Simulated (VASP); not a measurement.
Here is a VASP 6.6.1 calculation.

File POSCAR:

```
C
1.0
    0.0130558426      1.7753787438      1.7753787438
    1.7753787438      0.0130558426      1.7753787438
    1.7753787438      1.7753787438      0.0130558426
C
2
Direct
    0.0000703803      0.0000703803      0.0000703803
    0.2499296197      0.2499296197      0.2499296197
```

File INCAR.step1:

```
SYSTEM = C
ALGO = Normal
EDIFF = 1E-5
ENCUT = 520
GGA = PE
ISIF = 2
ISMEAR = 0
LASPH = .True.
LCHARG = .False.
LREAL = .False.
LWAVE = .True.
NBANDS = 11
NELM = 100
PREC = Accurate
SIGMA = 0.01
```

Contents of INCAR.step2:

```
SYSTEM = C
ALGO = Normal
EDIFF = 1E-6
ENCUT = 520
GGA = PE
HFSCREEN = 0.2079
ISIF = 2
ISMEAR = 0
ISTART = 1
LASPH = .True.
LCHARG = .False.
LHFCALC = .True.
LREAL = .False.
LWAVE = .False.
NBANDS = 11
NELM = 100
PREC = Accurate
PRECFOCK = Normal
SIGMA = 0.01
```

Contents of KPOINTS:

```
k-points
0
Gamma
  8 8 8
  0 0 0
```

Potentials or basis: VASP PAW PBE potentials, release 64 (C).

Launch:

```sh
$ cat potpaw_PBE.64/C/POTCAR > POTCAR
$ cp INCAR.step1 INCAR
$ mpirun -np 1 vasp_std > vasp.out
$ cp INCAR.step2 INCAR
$ mpirun -np 1 vasp_std > vasp.out
```

(1) Predict the pressure.

(2) Estimate the band gap on the k mesh.

(3) Predict the largest force.

Results:

(1) 4.2 GPa.

(2) 5.32 eV (least direct gap 6.80 eV).

(3) 0.018 eV/Å.

Caveat: the cell differs from its parent crystal (epitaxial 111 strain -1.0%); the cell stands under pressure; the PAW data sets were made with another functional, which shifts forces and pressure a little.

Cost: the HSE06 single point behind this (2 atoms in its input) needed 24 min on one MPI rank of Intel Xeon Platinum 8259CL (Skylake/Cascade Lake). The host was shared, so the time is rough.
